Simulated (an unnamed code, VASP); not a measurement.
# Two plane-wave programs on Mg2B

The input INCAR:

```
SYSTEM = Mg2B
  PREC = Accurate
  ENCUT = 600
  EDIFF = 1E-7
  ISMEAR = 0
  SIGMA = 0.1
  LREAL = .False.
  LASPH = .True.
  NELM = 80
  ALGO = Normal
  ISIF = 3
  LWAVE = .False.
  LCHARG = .False.
  GGA = PE
  IBRION = 2
  NSW = 90
  EDIFFG = -0.04
```

Contents of KPOINTS:

```
Automatic mesh
0
Gamma
  4 4 4
  0 0 0
```

File POSCAR:

```
Mg2B
1.0
    0.0000000000      3.5346718731      3.5346718731
    3.5346718731      0.0000000000      3.5346718731
    3.5346718731      3.5346718731      0.0000000000
Mg B
4 2
Direct
    0.6250000000      0.6250000000      0.6250000000
    0.1250000000      0.6250000000      0.6250000000
    0.6250000000      0.6250000000      0.1250000000
    0.6250000000      0.1250000000      0.6250000000
    0.0000000000      0.0000000000      0.0000000000
    0.2500000000      0.2500000000      0.2500000000
```

Input for the unnamed code:

```yaml
crystal:
  lattice:
    - [0.0, 3.5346718731, 3.5346718731]
    - [3.5346718731, 0.0, 3.5346718731]
    - [3.5346718731, 3.5346718731, 0.0]
  atoms:
    - { symbol: Mg, position: [0.625, 0.625, 0.625] }
    - { symbol: Mg, position: [0.125, 0.625, 0.625] }
    - { symbol: Mg, position: [0.625, 0.625, 0.125] }
    - { symbol: Mg, position: [0.625, 0.125, 0.625] }
    - { symbol: B, position: [0.0, 0.0, 0.0] }
    - { symbol: B, position: [0.25, 0.25, 0.25] }
basis:
  ecutwfc: 420
kpoints:
  mp_grid: { grid: [4, 4, 4] }
hamiltonian:
  xc: pbe
scf:
  occupations: { method: gaussian, width: 0.1 }
  lower_state_search: "off"
output:
  forces: true
  stress: true
  eigenvalues: true
relax:
  adjacent_minimum: "off"
  f_tol: 0.04
  max_steps: 70
  cell: { stress_tol: 0.4 }
```

Alike in both runs: task relaxation of cell and atoms; functional PBE; k mesh 4 × 4 × 4; occupations gaussian, width 0.1 eV; no spin polarisation.

|  | VASP | unnamed code |
| --- | --- | --- |
| version | VASP 6.6.1 | unnamed code |
| potentials or method | VASP PAW PBE potentials, release 64 (Mg, B), cutoff 600 eV | scalar-relativistic, plane waves, PAW |
| valence electrons in the cell | 14 | 46 |

|  | VASP | unnamed code | unnamed code less VASP |
| --- | --- | --- | --- |
| gap on the k mesh at the Fermi level, each at its own relaxed structure (eV) | none | none | - |
| relaxed volume (Å³/atom) | 19.24 | 19.07 | -0.171 |
| relaxed cell length with the largest relative difference (Å) | 5.466 | 5.449 | -0.0162 |

A gap of «none» marks a metal or a gap that the smearing closes. VASP's potentials hold 14 valence electrons a cell and the unnamed code's 46, so a difference there can come from the potentials and not from the codes.

The k mesh is coarse, so the values compare programs but aren't converged. Noted on VASP's run: the volume moved by over 15 %.

How long it took:

- unnamed code: 3.6 s of wall time on 1 thread of an Intel Xeon 6975P-C (Granite Rapids), started by `dft run input.yaml --threads 1 --pin off --max-ram 2560MiB --backend cpu --events-out ev --progress --plain --runs-dir out`.

Each time is that of a single run on a host shared with other jobs, which can slow it. The unnamed code's time covers its whole relaxation, of 5 steps. The unnamed code was a development build. These times show the scale of the cost.
